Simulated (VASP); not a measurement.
# BaTe (I4/mmm) in VASP: a series of runs

Aim: see how the results for BaTe move with the level of theory and the settings. Levels: PBE, r2SCAN, HSE06. Tasks: single point.

Everything below comes from runs of VASP 6.6.1. Logs are shortened: lines on timing, memory, paths and dates and some standing lists are left out, and cuts for length are marked.

## 1. The cell of the first run

It takes space group I4/mmm (No. 139, tetragonal). The conventional cell has a = 5.226 Å, b = 5.226 Å, c = 6.979 Å, α = 90.00°, β = 90.00°, γ = 90.00°. Ba (site symmetry 4/mmm) has 6 Te at 3.49 to 3.70 Å within 4.6 Å. Te (site symmetry 4/mmm) has 6 Ba at 3.49 to 3.70 Å within 4.6 Å.

## 2. Single point, PBE (epitaxial xy strain +4.6%)

Input file INCAR:

```
  PREC = Accurate
  ENCUT = 520
  EDIFF = 1E-6
  ISMEAR = -1
  SIGMA = 0.02
  LREAL = F
  LASPH = T
  NELM = 60
  ALGO = Normal
  ISIF = 2
  LWAVE = F
  LCHARG = F
  GGA = PE
  NBANDS = 15
```

Input file KPOINTS:

```
Automatic mesh
0
Gamma
  6 6 6
```

Input file POSCAR:

```
BaTe
1.0
    0.0000000000      3.6955831163      3.4894480974
    3.6955831163      0.0000000000      3.4894480974
    3.6955831163      3.6955831163      0.0000000000
Ba Te
1 1
Direct
    0.0000000000      0.0000000000      0.0000000000
    0.5000000000      0.5000000000      0.5000000000
```

Potentials or basis: VASP PAW PBE potentials, release 64 (Ba_sv, Te).

Run with:

```bash
cat potpaw_PBE.64/Ba_sv/POTCAR potpaw_PBE.64/Te/POTCAR > POTCAR
mpirun -np 1 vasp_std > vasp.out
```

OUTCAR:

```text
PREC = Accurate
   ENCUT = 520
   EDIFF = 1E-6
   ISMEAR = -1
   LREAL = F
   LASPH = T
   NELM = 60
   ISIF = 2
   GGA = PE

 ion  position               nearest neighbor table
   1  0.000  0.000  0.000-   2 3.49   2 3.49   2 3.70   2 3.70   2 3.70   2 3.70
   2  0.500  0.500  0.500-   1 3.49   1 3.49   1 3.70   1 3.70   1 3.70   1 3.70

  LATTYP: Found a body centered tetragonal cell.
 ALAT       =     5.2263437639
 C/A-ratio  =     1.3353304930

  Lattice vectors:

 A1 = (   0.0000000000,  -3.6955831163,  -3.4894480974)
 A2 = (   0.0000000000,   3.6955831163,  -3.4894480974)
 A3 = (   3.6955831163,   0.0000000000,   3.4894480974)

Analysis of symmetry for initial positions (statically):
=====================================================================
 Subroutine PRICEL returns:
 Original cell was already a primitive cell.

 Routine SETGRP: Setting up the symmetry group for a
 body centered tetragonal supercell.

 Subroutine GETGRP returns: Found 16 space group operations
 (whereof 16 operations were pure point group operations)
 out of a pool of 16 trial point group operations.

The static configuration has the point symmetry D_4h.

Analysis of symmetry for dynamics (positions and initial velocities):
=====================================================================
 Subroutine PRICEL returns:
 Original cell was already a primitive cell.

 Routine SETGRP: Setting up the symmetry group for a
 body centered tetragonal supercell.

 Subroutine GETGRP returns: Found 16 space group operations
 (whereof 16 operations were pure point group operations)
 out of a pool of 16 trial point group operations.

The dynamic configuration has the point symmetry D_4h.

 Subroutine INISYM returns: Found 16 space group operations
 (whereof 16 operations are pure point group operations),
 and found     1 'primitive' translations

----------------------------------------------------------------------------------------

                                     Primitive cell

  volume of cell :      95.3131

  direct lattice vectors                    reciprocal lattice vectors
     0.000000000  3.695583116  3.489448097    -0.135296646  0.135296646  0.143289135
     3.695583116  0.000000000  3.489448097     0.135296646 -0.135296646  0.143289135
     3.695583116  3.695583116  0.000000000     0.135296646  0.135296646 -0.143289135

  length of vectors
     5.082674748  5.082674748  5.226343764     0.239044224  0.239044224  0.239044224

  position of ions in fractional coordinates (direct lattice)
     0.000000000  0.000000000  0.000000000
     0.500000000  0.500000000  0.500000000

  ion indices of the primitive-cell ions
   primitive index   ion index
                 1           1
                 2           2

----------------------------------------------------------------------------------------

 KPOINTS: Automatic mesh

Automatic generation of k-mesh.
 Grid dimensions read from file:
 generate k-points for:    6    6    6

 Generating k-lattice:

  Cartesian coordinates                     Fractional coordinates (reciprocal lattice)
    -0.022549441  0.022549441  0.023881523     0.166666667 -0.000000000  0.000000000
     0.022549441 -0.022549441  0.023881523    -0.000000000  0.166666667  0.000000000
     0.022549441  0.022549441 -0.023881523     0.000000000  0.000000000  0.166666667

  Length of vectors
     0.039840704  0.039840704  0.039840704

  Shift w.r.t. Gamma in fractional coordinates (k-lattice)
     0.000000000  0.000000000  0.000000000

 Subroutine IBZKPT returns following result:
 ===========================================

 Found     30 irreducible k-points:

 Following reciprocal coordinates:
            Coordinates               Weight
  0.000000  0.000000  0.000000      1.000000
  0.166667 -0.000000  0.000000      8.000000
  0.333333  0.000000  0.000000      8.000000
  0.500000 -0.000000  0.000000      4.000000
  0.166667  0.166667  0.000000      2.000000
  0.333333  0.166667  0.000000      8.000000
[... 16 lines left out ...]
  0.333333  0.000000  0.333333      4.000000
  0.500000 -0.000000  0.333333     16.000000
 [... further k-points ...]
   k-points           NKPTS =     30   k-points in BZ     NKDIM =     30   number of bands    NBANDS=     15
   number of dos      NEDOS =    301   number of ions     NIONS =      2
   total plane-waves  NPLWV =  64000
   dimension x,y,z NGX =    40 NGY =   40 NGZ =   40
   dimension x,y,z NGXF=    80 NGYF=   80 NGZF=   80
   ions per type =               1   1
   NGX,Y,Z   is equivalent  to a cutoff of  13.08, 13.08, 12.72 a.u.
   NGXF,Y,Z  is equivalent  to a cutoff of  26.17, 26.17, 25.45 a.u.
 SYSTEM =  unknown system
   PREC   = accura    normal or accurate (medium, high low for compatibility)
   ISTART =      0    job   : 0-new  1-cont  2-samecut
   ICHARG =      2    charge: 1-file 2-atom 10-const
   ISPIN  =      1    spin polarized calculation?
   LNONCOLLINEAR =      F non collinear calculations
   LSORBIT =      F    spin-orbit coupling
   LASPH  =      T    aspherical Exc in radial PAW
   ENCUT  =  520.0 eV  38.22 Ry    6.18 a.u.   9.45  9.45  9.72*2*pi/ulx,y,z
   NELM   =     60;   NELMIN=  2; NELMDL= -5     # of ELM steps
   EDIFF  = 0.1E-05   stopping-criterion for ELM
   LREAL  =      F    real-space projection
[... 7 lines left out ...]
   TEBEG  =    0.0;   TEEND  =   0.0 temperature during run
   PSTRESS=    0.0 pullay stress
   NELECT =      16.0000    total number of electrons
   NUPDOWN=      -1.0000    fix difference up-down
   EMIN   =  10.00;   EMAX   =-10.00  energy-range for DOS
   EFERMI =   0.00;   METHOD = LEGACY
   ISMEAR =    -1;   SIGMA  =   0.02  broadening in eV -4-tet -1-fermi 0-gaus
   EFERMI_NEDOS =   21; number of points for ismear=-14 and -15
   IALGO  =     38    algorithm
   IMIX   =      4    mixing-type and parameters
     AMIX     =   0.40;   BMIX     =  1.00
     AMIX_MAG =   1.60;   BMIX_MAG =  1.00
  volume/ion in A,a.u.               =      47.66       321.60
  Fermi-wavevector in a.u.,A,eV,Ry     =   0.903089  1.706591 11.096502  0.815570
  Thomas-Fermi vector in A             =   2.026372
   LORBIT       =      0    0 simple, 1 ext, 2 COOP (PROOUT), +10 PAW based schemes
   GGA     = PE    functional components
   LHFCALC =     F    Hartree Fock is set to
   AEXX    =    0.0000 exact exchange contribution
   IVDW    =     0    specifies the selected vdW correction
   LEPSILON=     F    determine dielectric tensor
   LRPA    =     F    only Hartree local field effects (RPA)
 non-spin polarized calculation
  energy-cutoff  :      520.00
  volume of cell :       95.31
 maximum number of plane-waves:      2613
 NGX is ok and might be reduce to    40

 number of electron      16.0000000 magnetization

 Free energy of the ion-electron system (eV)
  ---------------------------------------------------
  ext. energy  EPLUGINS =         0.00000000
  ---------------------------------------------------
  free energy    TOTEN  =        -8.56667537 eV

  energy without entropy =       -8.56667537  energy(sigma->0) =       -8.56667537

 E-fermi :   2.0998     XC(G=0):  -7.8258

 val. band max:        1.7225689102   @ k =   0.0000   0.0000   0.0000
 cond. band min:       3.3686823202   @ k =   0.5000   0.5000   0.0000
 fundamental gap:      1.6461134100
 Fermi energy:         2.0997661512

 k-point     1 :       0.0000    0.0000    0.0000
  band No.  band energies     occupation
      1     -25.6520      2.00000
      2     -10.7834      2.00000
      3     -10.7834      2.00000
      4     -10.7763      2.00000
      5      -7.6794      2.00000
      6       1.6229      2.00000
      7       1.6229      2.00000
      8       1.7226      2.00000
      9       4.0940      0.00000
     10       4.5186      0.00000
     11       4.5186      0.00000
     12       4.8365      0.00000
     13       5.0243      0.00000
     14       5.3467      0.00000
     15       8.6212      0.00000

 k-point     2 :       0.1667   -0.0000    0.0000
  band No.  band energies     occupation
      1     -25.6501      2.00000
      2     -10.8494      2.00000
      3     -10.7879      2.00000
      4     -10.7796      2.00000
      5      -7.5515      2.00000
      6       0.9431      2.00000
      7       1.3298      2.00000
      8       1.3640      2.00000
      9       4.5445      0.00000
     10       4.8426      0.00000
     11       4.9841      0.00000
     12       5.1718      0.00000
     13       5.6306      0.00000
     14       6.0746      0.00000
     15       9.3139      0.00000

 k-point     3 :       0.3333    0.0000    0.0000
  band No.  band energies     occupation
      1     -25.6465      2.00000
      2     -10.9755      2.00000
      3     -10.7968      2.00000
      4     -10.7800      2.00000
      5      -7.2996      2.00000
      6       0.0381      2.00000
      7       0.8846      2.00000
      8       0.8973      2.00000
      9       4.9851      0.00000
     10       5.6568      0.00000
     11       5.6900      0.00000
     12       6.4426      0.00000
     13       6.9820      0.00000
     14       7.5001      0.00000
     15       9.0885      0.00000

 k-point     4 :       0.5000   -0.0000    0.0000
  band No.  band energies     occupation
      1     -25.6447      2.00000
      2     -11.0339      2.00000
      3     -10.8013      2.00000
      4     -10.7802      2.00000
      5      -7.1739      2.00000
      6      -0.3175      2.00000
      7       0.6930      2.00000
      8       0.7237      2.00000
      9       5.6796      0.00000
     10       6.1297      0.00000
     11       6.2867      0.00000
     12       6.3792      0.00000
     13       8.1538      0.00000
     14       8.1558      0.00000
     15       8.5485      0.00000
[... 307 lines left out ...]
 k-point    22 :      -0.3333    0.5000    0.1667
  band No.  band energies     occupation
      1     -25.6414      2.00000
      2     -10.8938      2.00000
      3     -10.8636      2.00000
      4     -10.8594      2.00000
      5      -7.4296      2.00000
      6       0.7342      2.00000
      7       0.7839      2.00000
      8       0.9059      2.00000
      9       4.2076      0.00000
     10       5.8846      0.00000
     11       6.0817      0.00000
     12       6.6792      0.00000
     13       7.0189      0.00000
     14       7.4697      0.00000
     15       9.3838      0.00000

 k-point    23 :       0.3333    0.0000    0.3333
  band No.  band energies     occupation
      1     -25.6452      2.00000
      2     -10.9010      2.00000
      3     -10.8202      2.00000
      4     -10.8122      2.00000
      5      -7.4819      2.00000
      6       0.3128      2.00000
      7       1.3321      2.00000
      8       1.3925      2.00000
      9       3.5948      0.00000
     10       5.3298      0.00000
     11       5.8753      0.00000
     12       6.5413      0.00000
     13       6.6099      0.00000
     14       7.9504      0.00000
     15       8.8869      0.00000

 k-point    24 :       0.5000   -0.0000    0.3333
  band No.  band energies     occupation
      1     -25.6434      2.00000
      2     -10.9171      2.00000
      3     -10.8510      2.00000
      4     -10.8167      2.00000
      5      -7.4266      2.00000
      6       0.4252      2.00000
      7       0.9245      2.00000
      8       1.1475      2.00000
      9       3.9018      0.00000
     10       6.0656      0.00000
     11       6.5614      0.00000
     12       6.6738      0.00000
     13       6.8557      0.00000
     14       6.9830      0.00000
     15       8.7741      0.00000

 [... further k-points ...]
[... 5 lines left out ...]
  --------------------------------------------------------------------------------------
  -------------------------------------------------------------------------------------
  Total       -1.3696852     -1.3696852      0.1867405      0.0000000      0.0000000      0.0000000
  in kB      -23.0238885    -23.0238885      3.1390361      0.0000000      0.0000000      0.0000000
  external PRESSURE =     -14.3029136 kB  Pullay stress =       0.0000000 kB

 VOLUME and BASIS-vectors are now :
 -----------------------------------------------------------------------------
  energy-cutoff  :      520.00
  volume of cell :       95.31
      direct lattice vectors                 reciprocal lattice vectors
     0.000000000  3.695583116  3.489448097    -0.135296646  0.135296646  0.143289135
     3.695583116  0.000000000  3.489448097     0.135296646 -0.135296646  0.143289135
     3.695583116  3.695583116  0.000000000     0.135296646  0.135296646 -0.143289135

 POSITION                                       TOTAL-FORCE (eV/Angst)
 -----------------------------------------------------------------------------------
      0.00000      0.00000      0.00000         0.000000      0.000000      0.000000
      3.69558      3.69558      3.48945         0.000000      0.000000      0.000000
 -----------------------------------------------------------------------------------
    total drift:                                0.000000     -0.000000     -0.000000

  FREE ENERGIE OF THE ION-ELECTRON SYSTEM (eV)
  ---------------------------------------------------
  free  energy   TOTEN  =        -8.5666753674 eV

  energy  without entropy=       -8.5666753674  energy(sigma->0) =       -8.56667537
```

Run time: 94 s. Hardware: 1 thread of Intel Xeon 8259CL, shared host; peak memory 0.26 GiB.

Results:

| Quantity | Value |
| --- | --- |
| Free energy | -8.5667 eV |
| Pressure | -1.4 GPa |
| Band gap on the k mesh | 1.65 eV (least direct gap 2.02 eV) |

Levels at points of the mesh, in eV from the valence-band top:
```
           k point  band 6  band 7  band 8  band 9  band 10  band 11
(0.00, 0.00, 0.00)   -0.10   -0.10    0.00    2.37     2.80     2.80
(0.50, 0.00, 0.00)   -2.04   -1.03   -1.00    3.96     4.41     4.56
(0.50, 0.50, 0.00)   -1.02   -0.53   -0.53    1.65     4.13     4.26
(0.50, 0.00, 0.50)   -1.21   -0.42   -0.37    1.66     3.92     4.39
```

Caveat: the cell differs from its parent crystal (epitaxial xy strain +4.6%); spin-orbit coupling is left out, which moves the levels of the heavy elements.

## 3. Single point, r2SCAN (epitaxial xy strain +4.6%)

POSCAR is that of step 2.

Input file INCAR.step1:

```
ALGO = Normal
EDIFF = 1E-4
ENCUT = 520
GGA = PE
ISMEAR = 0
LASPH = True
LCHARG = False
LREAL = False
LWAVE = True
NBANDS = 15
NELM = 100
PREC = Accurate
SIGMA = 0.01
```

Input file INCAR.step2:

```
ALGO = Normal
EDIFF = 1E-7
ENCUT = 520
ISIF = 2
ISMEAR = 0
ISTART = 1
LASPH = True
LCHARG = True
LELF = True
LMIXTAU = True
LREAL = False
LVHAR = True
LWAVE = False
METAGGA = R2SCAN
NBANDS = 15
NELM = 100
PREC = Accurate
SIGMA = 0.01
```

Input file KPOINTS:

```
k-points
0
Gamma
  6 6 6
```

Potentials or basis: VASP PAW PBE potentials, release 64 (Ba_sv, Te).

Run with:

```bash
cat potpaw_PBE.64/Ba_sv/POTCAR potpaw_PBE.64/Te/POTCAR > POTCAR
cp INCAR.step1 INCAR
mpirun -np 1 vasp_std > vasp.out
cp INCAR.step2 INCAR
mpirun -np 1 vasp_std > vasp.out
```

Wall time 6.9 min (1 thread of Intel Xeon 8259CL, shared host); peak memory 0.28 GiB.

The run converged. Its results:

| Property | Result |
| --- | --- |
| Free energy | -55.9603 eV |
| Pressure | -1.6 GPa |
| Band gap on the k mesh | 1.99 eV (least direct gap 2.38 eV) |

Stress tensor (GPa, compression positive):
```
-2.52  0.00  0.00
 0.00 -2.52  0.00
 0.00  0.00  0.37
```

Levels at points of the mesh, in eV from the valence-band top:
| k point | band 6 | band 7 | band 8 | band 9 | band 10 | band 11 |
| --- | --- | --- | --- | --- | --- | --- |
| (0.00, 0.00, 0.00) | -0.11 | -0.11 | 0.00 | 2.97 | 3.21 | 3.21 |
| (0.50, 0.00, 0.00) | -2.03 | -1.02 | -0.99 | 4.39 | 4.89 | 5.07 |
| (0.50, 0.50, 0.00) | -1.03 | -0.54 | -0.54 | 1.99 | 4.78 | 4.80 |
| (0.50, 0.00, 0.50) | -1.23 | -0.43 | -0.37 | 2.01 | 4.48 | 5.03 |

Caveat: the cell differs from its parent crystal (epitaxial xy strain +4.6%); the PAW data sets were made with another functional, which shifts forces and pressure a little; spin-orbit coupling is left out, which moves the levels of the heavy elements. A k mesh can miss the band edges.

## 4. Single point, HSE06 (epitaxial xy strain +4.6%)

POSCAR is that of step 3.

Input file INCAR.step1:

```
PREC = Accurate
ENCUT = 520
EDIFF = 1E-5
ISMEAR = 0
SIGMA = 0.01
LREAL = F
LASPH = T
NELM = 100
ALGO = Normal
ISIF = 2
LWAVE = T
LCHARG = F
GGA = PE
NBANDS = 15
```

Input file INCAR.step2:

```
PREC = Accurate
ENCUT = 520
EDIFF = 1E-6
ISMEAR = 0
SIGMA = 0.01
LREAL = F
LASPH = T
NELM = 100
ALGO = Normal
ISIF = 2
LWAVE = F
LCHARG = F
GGA = PE
LHFCALC = T
HFSCREEN = 0.2079
PRECFOCK = Normal
ISTART = 1
NBANDS = 15
```

Input file KPOINTS:

```
regular mesh
0
Gamma
  4 4 4
```

Run with:

```bash
cat potpaw_PBE.64/Ba_sv/POTCAR potpaw_PBE.64/Te/POTCAR > POTCAR
cp INCAR.step1 INCAR
mpirun -np 1 vasp_std > vasp.out
cp INCAR.step2 INCAR
mpirun -np 1 vasp_std > vasp.out
```

Wall time 39 min (1 thread of Intel Xeon 8259CL, shared host); peak memory 0.37 GiB.

It converged, with:

```
Free energy            : -9.7243 eV
Pressure               : -1.8 GPa
Band gap on the k mesh : 2.38 eV (least direct gap 2.80 eV)
```

Stress tensor (GPa, compression positive):
```
-2.64  0.00  0.00
 0.00 -2.64  0.00
 0.00  0.00 -0.02
```

Levels at points of the mesh, in eV from the valence-band top:
```
           k point  band 5  band 6  band 7  band 8  band 9  band 10  band 11  band 12
(0.00, 0.00, 0.00)  -10.22   -0.08   -0.08    0.00    3.10     3.64     3.64     3.98
(0.50, 0.00, 0.00)   -9.62   -2.18   -1.07   -1.03    4.68     5.40     5.60     5.70
(0.50, 0.50, 0.00)  -10.00   -1.13   -0.56   -0.56    2.38     4.98     5.22     6.17
(0.50, 0.00, 0.50)  -10.02   -1.32   -0.44   -0.41    2.39     4.80     5.30     6.04
```

Caveat: the cell differs from its parent crystal (epitaxial xy strain +4.6%); the PAW data sets were made with another functional, which shifts forces and pressure a little; spin-orbit coupling is left out, which moves the levels of the heavy elements.

## 5. Overview

```csv
level,k mesh,smearing,grid for exact exchange (PRECFOCK),share of exact exchange,screening parameter,gap on the mesh (eV),pressure (GPa)
PBE,6 × 6 × 6,fermi-dirac 0.02 eV,-,-,-,1.65,-1.4
r2SCAN,6 × 6 × 6,gaussian 0.01 eV,-,-,-,1.99,-1.6
HSE06,4 × 4 × 4,gaussian 0.01 eV,Normal,0.25,0.2079 1/Å,2.38,-1.8
```

Alike in all rows: task single point; potentials or basis VASP PAW PBE potentials, release 64 (Ba_sv, Te); no spin polarisation; cell as given; cutoff (eV) 520.

Caveats: spin-orbit coupling is left out, which moves the levels of the heavy elements; the PAW data sets were made with another functional, which shifts forces and pressure a little (at least some runs).

Absolute energies hang on the potentials; compare differences alone.
